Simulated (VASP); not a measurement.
# CaCoS3 (Pm-3m) in VASP: single point with PBE

Aim: the single point of CaCoS3 with PBE.

All numbers are computed with VASP 6.6.1; they aren't measurements. Logs are shortened: lines on timing, memory, paths and dates and some standing lists are left out, and cuts for length are marked.

## Step 1: The cell of the first run

It takes space group Pm-3m (No. 221, cubic). The conventional cell has a = 4.541 Å, b = 4.541 Å, c = 4.541 Å, α = 90.00°, β = 90.00°, γ = 90.00°. Ca (site symmetry m-3m) has 12 S at 3.21 Å and 8 Co at 3.93 Å within 4.2 Å. Co (site symmetry m-3m) has 6 S at 2.27 Å within 3.0 Å. S (site symmetry 4/mmm) has 2 Co at 2.27 Å within 3.0 Å.

The cell was generated, and may not be a known phase.

## Step 2: Single point, PBE, collinear spin, ferromagnetic start

File INCAR:

```
PREC     = Accurate       # precision mode
ENCUT    = 520            # plane-wave cutoff, eV
EDIFF    = 1E-7           # SCF threshold, eV
ISMEAR   = 0              # smearing method
SIGMA    = 0.1            # smearing width, eV
LREAL    = False          # projectors in reciprocal space
LASPH    = True           # aspherical terms in the spheres
NELM     = 150            # most SCF steps
ALGO     = Normal         # electronic algorithm
ISIF     = 2              # what is computed and relaxed
LWAVE    = False          # write WAVECAR
LCHARG   = False          # write CHGCAR
ISPIN    = 2              # spin polarisation
MAGMOM   = 0 1.31 0.17 0.17 0.17 # initial moments
LORBIT   = 11             # projections on sites
LMAXMIX  = 4              # l up to which the mixer works
GGA      = PE             # functional
NBANDS   = 30             # bands
```

File KPOINTS:

```
Automatic mesh
0
Gamma
  8 8 8
```

File POSCAR:

```
CaCoS3
1.0
    4.5413378425      0.0000000000      0.0000000000
    0.0000000000      4.5413378425      0.0000000000
    0.0000000000      0.0000000000      4.5413378425
Ca Co S
1 1 3
Direct
    0.0000000000      0.0000000000      0.0000000000
    0.5000000000      0.5000000000      0.5000000000
    0.5000000000      0.0000000000      0.5000000000
    0.5000000000      0.5000000000      0.0000000000
    0.0000000000      0.5000000000      0.5000000000
```

Potentials or basis: VASP PAW PBE potentials, release 64 (Ca_sv, Co, S).

Run with:

```
$ cat potpaw_PBE.64/Ca_sv/POTCAR potpaw_PBE.64/Co/POTCAR potpaw_PBE.64/S/POTCAR > POTCAR
$ mpirun -np 1 vasp_std > vasp.out
```

OUTCAR:

```text
PREC = Accurate
   ENCUT = 520
   EDIFF = 1E-7
   ISMEAR = 0
   LREAL = False
   LASPH = True
   NELM = 150
   ISIF = 2
   ISPIN = 2
   LORBIT = 11
   GGA = PE

 ion  position               nearest neighbor table
   1  0.000  0.000  0.000-
   2  0.500  0.500  0.500-   3 2.27   4 2.27   5 2.27   4 2.27   3 2.27   5 2.27
   3  0.500  0.000  0.500-   2 2.27   2 2.27
   4  0.500  0.500  0.000-   2 2.27   2 2.27
   5  0.000  0.500  0.500-   2 2.27   2 2.27

  LATTYP: Found a simple cubic cell.
 ALAT       =     4.5413378425

  Lattice vectors:

 A1 = (   4.5413378425,   0.0000000000,   0.0000000000)
 A2 = (   0.0000000000,   4.5413378425,   0.0000000000)
 A3 = (   0.0000000000,   0.0000000000,   4.5413378425)

Analysis of symmetry for initial positions (statically):
=====================================================================
 Subroutine PRICEL returns:
 Original cell was already a primitive cell.

 Routine SETGRP: Setting up the symmetry group for a
 simple cubic supercell.

 Subroutine GETGRP returns: Found 48 space group operations
 (whereof 48 operations were pure point group operations)
 out of a pool of 48 trial point group operations.

The static configuration has the point symmetry O_h .

Analysis of symmetry for dynamics (positions and initial velocities):
=====================================================================
 Subroutine PRICEL returns:
 Original cell was already a primitive cell.

 Routine SETGRP: Setting up the symmetry group for a
 simple cubic supercell.

 Subroutine GETGRP returns: Found 48 space group operations
 (whereof 48 operations were pure point group operations)
 out of a pool of 48 trial point group operations.

The dynamic configuration has the point symmetry O_h .

Analysis of structural, dynamic, and magnetic symmetry:
=====================================================================
 Subroutine PRICEL returns:
 Original cell was already a primitive cell.

 Routine SETGRP: Setting up the symmetry group for a
 simple cubic supercell.

 Subroutine GETGRP returns: Found 48 space group operations
 (whereof 48 operations were pure point group operations)
 out of a pool of 48 trial point group operations.

The overall configuration has the point symmetry O_h .

 Subroutine INISYM returns: Found 48 space group operations
 (whereof 48 operations are pure point group operations),
 and found     1 'primitive' translations

----------------------------------------------------------------------------------------

                                     Primitive cell

  volume of cell :      93.6594

  direct lattice vectors                    reciprocal lattice vectors
     4.541337842  0.000000000  0.000000000     0.220199429  0.000000000  0.000000000
     0.000000000  4.541337842  0.000000000     0.000000000  0.220199429  0.000000000
     0.000000000  0.000000000  4.541337842     0.000000000  0.000000000  0.220199429

  length of vectors
     4.541337842  4.541337842  4.541337842     0.220199429  0.220199429  0.220199429

  position of ions in fractional coordinates (direct lattice)
     0.000000000  0.000000000  0.000000000
     0.500000000  0.500000000  0.500000000
     0.500000000  0.000000000  0.500000000
     0.500000000  0.500000000  0.000000000
     0.000000000  0.500000000  0.500000000

  ion indices of the primitive-cell ions
   primitive index   ion index
                 1           1
                 2           2
                 3           3
                 4           4
                 5           5

----------------------------------------------------------------------------------------

 KPOINTS: Automatic mesh

Automatic generation of k-mesh.
 Grid dimensions read from file:
 generate k-points for:    8    8    8

 Generating k-lattice:

  Cartesian coordinates                     Fractional coordinates (reciprocal lattice)
     0.027524929  0.000000000  0.000000000     0.125000000  0.000000000  0.000000000
     0.000000000  0.027524929  0.000000000     0.000000000  0.125000000  0.000000000
     0.000000000  0.000000000  0.027524929     0.000000000  0.000000000  0.125000000

  Length of vectors
     0.027524929  0.027524929  0.027524929

  Shift w.r.t. Gamma in fractional coordinates (k-lattice)
     0.000000000  0.000000000  0.000000000

 Subroutine IBZKPT returns following result:
 ===========================================

 Found     35 irreducible k-points:

 Following reciprocal coordinates:
            Coordinates               Weight
  0.000000  0.000000  0.000000      1.000000
  0.125000  0.000000  0.000000      6.000000
  0.250000  0.000000  0.000000      6.000000
  0.375000  0.000000  0.000000      6.000000
  0.500000  0.000000  0.000000      3.000000
  0.125000  0.125000  0.000000     12.000000
[... 16 lines left out ...]
  0.375000  0.375000  0.125000     24.000000
  0.500000  0.375000  0.125000     24.000000
 [... further k-points ...]
   k-points           NKPTS =     35   k-points in BZ     NKDIM =     35   number of bands    NBANDS=     30
   number of dos      NEDOS =    301   number of ions     NIONS =      5
   total plane-waves  NPLWV =  46656
   dimension x,y,z NGX =    36 NGY =   36 NGZ =   36
   dimension x,y,z NGXF=    72 NGYF=   72 NGZF=   72
   ions per type =               1   1   3
   NGX,Y,Z   is equivalent  to a cutoff of  13.18, 13.18, 13.18 a.u.
   NGXF,Y,Z  is equivalent  to a cutoff of  26.36, 26.36, 26.36 a.u.
 SYSTEM =  unknown system
   PREC   = accura    normal or accurate (medium, high low for compatibility)
   ISTART =      0    job   : 0-new  1-cont  2-samecut
   ICHARG =      2    charge: 1-file 2-atom 10-const
   ISPIN  =      2    spin polarized calculation?
   LNONCOLLINEAR =      F non collinear calculations
   LSORBIT =      F    spin-orbit coupling
   LASPH  =      T    aspherical Exc in radial PAW
   ENCUT  =  520.0 eV  38.22 Ry    6.18 a.u.   8.44  8.44  8.44*2*pi/ulx,y,z
   NELM   =    150;   NELMIN=  2; NELMDL= -5     # of ELM steps
   EDIFF  = 0.1E-06   stopping-criterion for ELM
   LREAL  =      F    real-space projection
   EDIFFG = 0.1E-05   stopping-criterion for IOM
   NSW    =      0    number of steps for IOM
   IBRION =     -1    ionic relax: 0-MD 1-quasi-New 2-CG
   NFREE  =      0    steps in history (QN), initial steepest desc. (CG)
   ISIF   =      2    stress and relaxation
   ISYM   =      2    0-nonsym 1-usesym 2-fastsym
   POTIM  = 0.5000    time-step for ionic-motion
   TEBEG  =    0.0;   TEEND  =   0.0 temperature during run
   PSTRESS=    0.0 pullay stress
   NELECT =      37.0000    total number of electrons
   NUPDOWN=      -1.0000    fix difference up-down
   EMIN   =  10.00;   EMAX   =-10.00  energy-range for DOS
   EFERMI =   0.00;   METHOD = LEGACY
   ISMEAR =     0;   SIGMA  =   0.10  broadening in eV -4-tet -1-fermi 0-gaus
   EFERMI_NEDOS =   21; number of points for ismear=-14 and -15
   IALGO  =     38    algorithm
   IMIX   =      4    mixing-type and parameters
     AMIX     =   0.40;   BMIX     =  1.00
     AMIX_MAG =   1.60;   BMIX_MAG =  1.00
  volume/ion in A,a.u.               =      18.73       126.41
  Fermi-wavevector in a.u.,A,eV,Ry     =   1.201227  2.269989 19.632462  1.442945
  Thomas-Fermi vector in A             =   2.337041
   LORBIT       =     11    0 simple, 1 ext, 2 COOP (PROOUT), +10 PAW based schemes
   GGA     = PE    functional components
   LHFCALC =     F    Hartree Fock is set to
   AEXX    =    0.0000 exact exchange contribution
   IVDW    =     0    specifies the selected vdW correction
   LEPSILON=     F    determine dielectric tensor
   LRPA    =     F    only Hartree local field effects (RPA)
 spin polarized calculation
 Gauss-broadening in eV      SIGMA  =   0.10
  energy-cutoff  :      520.00
  volume of cell :       93.66
 maximum number of plane-waves:      2560
 NGX is ok and might be reduce to    36

 number of electron      36.9999993 magnetization       1.3787710

 Free energy of the ion-electron system (eV)
  ---------------------------------------------------
  ext. energy  EPLUGINS =         0.00000000
  ---------------------------------------------------
  free energy    TOTEN  =       -24.16211741 eV

  energy without entropy =      -24.12697163  energy(sigma->0) =      -24.14454452

 E-fermi :   5.2592     XC(G=0): -10.1751

 val. band max:        5.2500165988   @ k =   0.2500   0.0000   0.0000
 cond. band min:       5.2601832565   @ k =   0.3750   0.3750   0.1250
 fundamental gap:      0.0101666576
 Fermi energy:         5.2591853798

 spin component 1

 k-point     1 :       0.0000    0.0000    0.0000
  band No.  band energies     occupation
      1     -35.7144      1.00000
      2     -16.6831      1.00000
      3     -16.6831      1.00000
      4     -16.6831      1.00000
      5      -8.8975      1.00000
      6      -6.4616      1.00000
[... 781 lines left out ...]
     29      12.6216      0.00000
     30      13.3179      0.00000

 [... further k-points ...]

 spin component 2

 k-point     1 :       0.0000    0.0000    0.0000
  band No.  band energies     occupation
      1     -35.7086      1.00000
      2     -16.6771      1.00000
      3     -16.6771      1.00000
      4     -16.6771      1.00000
      5      -8.7691      1.00000
      6      -6.2975      1.00000
[... 781 lines left out ...]
     29      12.7184      0.00000
     30      13.4299      0.00000

 [... further k-points ...]
[... 5 lines left out ...]
  --------------------------------------------------------------------------------------
  -------------------------------------------------------------------------------------
  Total       -0.0794867     -0.0794867     -0.0794867     -0.0000000      0.0000000      0.0000000
  in kB       -1.3597326     -1.3597326     -1.3597326     -0.0000000      0.0000000      0.0000000
  external PRESSURE =      -1.3597326 kB  Pullay stress =       0.0000000 kB

 VOLUME and BASIS-vectors are now :
 -----------------------------------------------------------------------------
  energy-cutoff  :      520.00
  volume of cell :       93.66
      direct lattice vectors                 reciprocal lattice vectors
     4.541337842  0.000000000  0.000000000     0.220199429  0.000000000  0.000000000
     0.000000000  4.541337842  0.000000000     0.000000000  0.220199429  0.000000000
     0.000000000  0.000000000  4.541337842     0.000000000  0.000000000  0.220199429

 POSITION                                       TOTAL-FORCE (eV/Angst)
 -----------------------------------------------------------------------------------
      0.00000      0.00000      0.00000         0.000000      0.000000      0.000000
      2.27067      2.27067      2.27067         0.000000      0.000000      0.000000
      2.27067      0.00000      2.27067         0.000000      0.000000      0.000000
      2.27067      2.27067      0.00000         0.000000      0.000000      0.000000
      0.00000      2.27067      2.27067         0.000000      0.000000      0.000000
 -----------------------------------------------------------------------------------
    total drift:                                0.000000      0.000000      0.000000

  FREE ENERGIE OF THE ION-ELECTRON SYSTEM (eV)
  ---------------------------------------------------
  free  energy   TOTEN  =       -24.1621174118 eV

  energy  without entropy=      -24.1269716340  energy(sigma->0) =      -24.14454452

 total charge

# of ion       s       p       d       tot
------------------------------------------
    1        2.013   5.830   0.187   8.030
    2        0.398   0.498   7.386   8.282
    3        1.363   2.317   0.000   3.680
    4        1.363   2.317   0.000   3.680
    5        1.363   2.317   0.000   3.680
--------------------------------------------------
tot          6.499  13.279   7.573  27.351

 magnetization (x)

# of ion       s       p       d       tot
------------------------------------------
    1       -0.001   0.001   0.006   0.007
    2        0.005   0.002   0.862   0.869
    3        0.004   0.102   0.000   0.107
    4        0.004   0.102   0.000   0.107
    5        0.004   0.102   0.000   0.107
--------------------------------------------------
tot          0.018   0.310   0.868   1.197
```

It took 1.7 min on 1 thread of Intel Xeon 6975P-C (Granite Rapids), shared host; peak memory 0.35 GiB.

Results:

* Free energy: -24.1621 eV
* Pressure: -0.1 GPa
* Net moment: 1.38 μB per cell
* Site moments: Ca +0.01; Co +0.87; S +0.11 μB
* Valence electrons inside the program's atomic spheres: Ca 8.03; Co 8.28; S 3.68

Caveat: a cell with one magnetic atom can't hold antiferromagnetic order, which such compounds often take.
